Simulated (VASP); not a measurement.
Here is a VASP 6.6.1 calculation.

The input INCAR:

```
PREC     = Accurate       # precision mode
ENCUT    = 520            # plane-wave cutoff, eV
EDIFF    = 1E-6           # SCF threshold, eV
ISMEAR   = 0              # smearing method
SIGMA    = 0.1            # smearing width, eV
LREAL    = False          # projectors in reciprocal space
LASPH    = True           # aspherical terms in the spheres
NELM     = 100            # most SCF steps
ALGO     = Normal         # electronic algorithm
ISIF     = 2              # what is computed and relaxed
LWAVE    = False          # write WAVECAR
LCHARG   = True           # write CHGCAR
GGA      = PE             # functional
LELF     = True           # ELF
LVHAR    = True         
NBANDS   = 34             # bands
```

KPOINTS

```
Automatic mesh
0
Gamma
  6 6 6
```

Contents of POSCAR:

```
In2GeS2
1.0
   -2.6294017446      2.6294017446      4.3275651761
    2.6294017446     -2.6294017446      4.3275651761
    2.6294017446      2.6294017446     -4.3275651761
In Ge S
2 1 2
Direct
    0.8373304209      0.8373304209      0.0000000000
    0.1626695791      0.1626695791      0.0000000000
    0.5000000000      0.5000000000      0.0000000000
    0.7500000000      0.2500000000      0.5000000000
    0.2500000000      0.7500000000      0.5000000000
```

Potentials or basis: VASP PAW PBE potentials, release 64 (In_d, Ge_d, S).

The run is started by

```console
$ cat potpaw_PBE.64/In_d/POTCAR potpaw_PBE.64/Ge_d/POTCAR potpaw_PBE.64/S/POTCAR > POTCAR
$ mpirun -np 1 vasp_std > vasp.out
```

**Question.** Predict the largest force.

**Answer.** 0.032 eV/Å.

**Question.** Predict the band gap on the k mesh.

**Answer.** Zero (bands 26 and 27 overlap by 1.04 eV).

Forces in eV/Å, atoms in the order of the input:
```
In   0.000  0.000  0.032
In   0.000  0.000 -0.032
Ge   0.000  0.000  0.000
S    0.000  0.000  0.000
S    0.000  0.000  0.000
```

Caveat: spin-orbit coupling is left out, which moves the levels of the heavy elements.

Timing: the PBE single point behind this (5 atoms in its input) took 2.9 min (wall time) on one MPI rank of Intel Xeon Platinum 8259CL (Skylake/Cascade Lake). The host was shared with other jobs.
